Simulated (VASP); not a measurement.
# Be4TeSe3 (P-43m) in VASP: a series of runs, part 2 of 2

VASP 6.6.1. Earlier steps stand in the parts before.

**4. Relaxation of cell and atoms, PBE**

This run uses another cell than the first one, of 18.24 Å³/atom.

Contents of INCAR:

```
PREC = Accurate
ENCUT = 600
EDIFF = 1E-7
ISMEAR = 0
SIGMA = 0.15
LREAL = False
LASPH = True
NELM = 120
ALGO = Normal
ISIF = 3
LWAVE = False
LCHARG = False
GGA = PE
IBRION = 2
NSW = 36
EDIFFG = -0.08
GGA_COMPAT = False
NELMIN = 4
```

Contents of KPOINTS:

```
Automatic mesh
0
Gamma
  2 2 2
```

Contents of POSCAR:

```
Be4TeSe3
1.0
    5.2650047000      0.0000000000      0.0000000000
    0.0000000000      5.2650047000      0.0000000000
    0.0000000000      0.0000000000      5.2650047000
Be Te Se
4 1 3
Direct
    0.2012584600      0.2012584600      0.2012584600
    0.7987415400      0.7987415400      0.2012584600
    0.7987415400      0.2012584600      0.7987415400
    0.2012584600      0.7987415400      0.7987415400
    0.5000000000      0.5000000000      0.5000000000
    0.5000000000      0.0000000000      0.0000000000
    0.0000000000      0.5000000000      0.0000000000
    0.0000000000      0.0000000000      0.5000000000
```

Launch:

```sh
> cat potpaw_PBE.64/Be/POTCAR potpaw_PBE.64/Te/POTCAR potpaw_PBE.64/Se/POTCAR > POTCAR
> mpirun -np 1 vasp_std > vasp.out
```

Wall time 3.2 min (1 thread of Intel Xeon 8481C, shared host); peak memory 0.27 GiB.

The run converged. Its results:

```
Free energy                           : -33.6726 eV
Relaxed volume                        : 18.84 Å³/atom
Relaxed cell                          : a = 5.322 Å, b = 5.322 Å, c = 5.322 Å, α = 90.00°, β = 90.00°, γ = 90.00°
Space group after relaxing (to 0.1 Å) : P-43m (No. 215)
Energy gained by relaxing             : 267.2 meV/atom
Ionic steps                           : 8
Pressure after relaxing               : 0.0 GPa
Largest force after relaxing          : 0.024 eV/Å
Band gap on the k mesh                : 2.06 eV
```

Forces on the atoms (eV/Å):
```
Be   0.014  0.014  0.014
Be  -0.014 -0.014  0.014
Be  -0.014  0.014 -0.014
Be   0.014 -0.014 -0.014
Te   0.000  0.000  0.000
Se   0.000  0.000  0.000
Se   0.000  0.000  0.000
Se   0.000  0.000  0.000
```

The path:
```csv
step,energy change (eV),largest force (eV/Å),pressure (GPa),volume (Å³)
1,0.0000,2.3947,3.27,145.95
2,-0.9855,1.6454,-1.22,153.96
3,-1.6406,1.1691,-4.79,163.42
4,-0.6939,1.3013,-8.45,183.49
5,-1.7276,0.6254,-5.93,167.26
6,-1.9835,1.0197,0.51,150.77
7,-2.0788,0.3631,-2.05,156.00
8,-2.1374,0.0238,0.04,150.70
```

Final structure:
```yaml
crystal:
  lattice:
    - [5.32160, 0.00000, 0.00000]
    - [0.00000, 5.32160, 0.00000]
    - [0.00000, 0.00000, 5.32160]
  atoms:
    - { symbol: Be, position: [0.24021, 0.24021, 0.24021] }
    - { symbol: Be, position: [0.75979, 0.75979, 0.24021] }
    - { symbol: Be, position: [0.75979, 0.24021, 0.75979] }
    - { symbol: Be, position: [0.24021, 0.75979, 0.75979] }
    - { symbol: Te, position: [0.50000, 0.50000, 0.50000] }
    - { symbol: Se, position: [0.50000, 0.00000, 0.00000] }
    - { symbol: Se, position: [0.00000, 0.50000, 0.00000] }
    - { symbol: Se, position: [0.00000, 0.00000, 0.50000] }
```

Levels at points of the mesh, in eV from the valence-band top:
```tsv
k point	band 13	band 14	band 15	band 16	band 17	band 18	band 19	band 20
(0.00, 0.00, 0.00)	-2.57	0.00	0.00	0.00	2.06	2.44	2.44	3.68
(0.50, 0.00, 0.00)	-1.99	-1.99	-1.31	-1.31	3.18	3.50	4.99	5.28
(0.50, 0.50, 0.00)	-1.70	-1.44	-0.84	-0.84	4.37	4.37	4.41	5.05
(0.50, 0.50, 0.50)	-1.39	-0.56	-0.56	-0.56	3.48	3.48	3.48	4.64
```

Caveat: the k points lie up to 0.59 Å⁻¹ apart in the final cell; spin-orbit coupling is left out, which moves the levels of the heavy elements.

**5. Single point, PBE**

Contents of INCAR:

```
PREC = Accurate
ENCUT = 600
EDIFF = 1E-6
ISMEAR = 0
SIGMA = 0.02
LREAL = F
LASPH = T
NELM = 120
ALGO = Normal
ISIF = 2
LWAVE = F
LCHARG = T
GGA = PE
LELF = T
LVHAR = T
NBANDS = 26
GGA_COMPAT = F
```

Contents of KPOINTS:

```
Automatic mesh
0
Gamma
  6 6 6
```

Contents of POSCAR:

```
Be4TeSe3
1.0
    5.3045863926      0.0000000000      0.0000000000
    0.0000000000      5.3045863926      0.0000000000
    0.0000000000      0.0000000000      5.3045863926
Be Te Se
4 1 3
Direct
    0.2402067816      0.2402067816      0.2402067816
    0.7597932184      0.7597932184      0.2402067816
    0.7597932184      0.2402067816      0.7597932184
    0.2402067816      0.7597932184      0.7597932184
    0.5000000000      0.5000000000      0.5000000000
    0.5000000000      0.0000000000      0.0000000000
    0.0000000000      0.5000000000      0.0000000000
    0.0000000000      0.0000000000      0.5000000000
```

Launch:

```sh
> cat potpaw_PBE.64/Be/POTCAR potpaw_PBE.64/Te/POTCAR potpaw_PBE.64/Se/POTCAR > POTCAR
> mpirun -np 1 vasp_std > vasp.out
```

It took 78 s on 1 thread of Intel Xeon 8481C, shared host; peak memory 0.31 GiB.

Results (log left out):

* Free energy: -33.9560 eV
* Pressure: 0.2 GPa
* Largest force: 0.009 eV/Å
* Band gap on the k mesh: 2.06 eV

Forces on the atoms (eV/Å):
```
Be  -0.005 -0.005 -0.005
Be   0.005  0.005 -0.005
Be   0.005 -0.005  0.005
Be  -0.005  0.005  0.005
Te   0.000  0.000  0.000
Se   0.000  0.000  0.000
Se   0.000  0.000  0.000
Se   0.000  0.000  0.000
```

Levels at points of the mesh, in eV from the valence-band top:
```csv
k point,band 13,band 14,band 15,band 16,band 17,band 18,band 19,band 20
"(0.00, 0.00, 0.00)",-2.60,0.00,0.00,0.00,2.06,2.43,2.43,3.68
"(0.50, 0.00, 0.00)",-2.01,-2.01,-1.33,-1.33,3.19,3.50,5.01,5.31
"(0.50, 0.50, 0.00)",-1.71,-1.45,-0.85,-0.85,4.40,4.40,4.43,5.08
"(0.50, 0.50, 0.50)",-1.41,-0.57,-0.57,-0.57,3.52,3.52,3.52,4.69
```

Caveat: spin-orbit coupling is left out, which moves the levels of the heavy elements.

**6. The runs side by side**

```csv
task,cell,k mesh,smearing,gap on the mesh (eV),pressure (GPa),largest force (eV/Å)
single point,"a = 5.303 Å, 8 atoms, atomic positions A",4 × 4 × 4,gaussian 0.1 eV,2.10,0.3,0.06
single point,"a = 5.304 Å, 8 atoms, atomic positions B",6 × 6 × 6,gaussian 0.02 eV,2.06,0.2,0.01
relaxation of cell and atoms,"relaxed from a = 5.265 Å, 8 atoms, atomic positions C",2 × 2 × 2,gaussian 0.15 eV,2.06,0.0,0.02
single point,"a = 5.305 Å, 8 atoms, atomic positions B",6 × 6 × 6,gaussian 0.02 eV,2.06,0.2,0.01
```

Alike in all rows: level PBE; potentials or basis VASP PAW PBE potentials, release 64 (Be, Te, Se); no spin polarisation; cutoff (eV) 600.

Caveats: some runs use coarse meshes; spin-orbit coupling is left out, which moves the levels of the heavy elements.

Absolute energies hang on the potentials; compare differences alone.
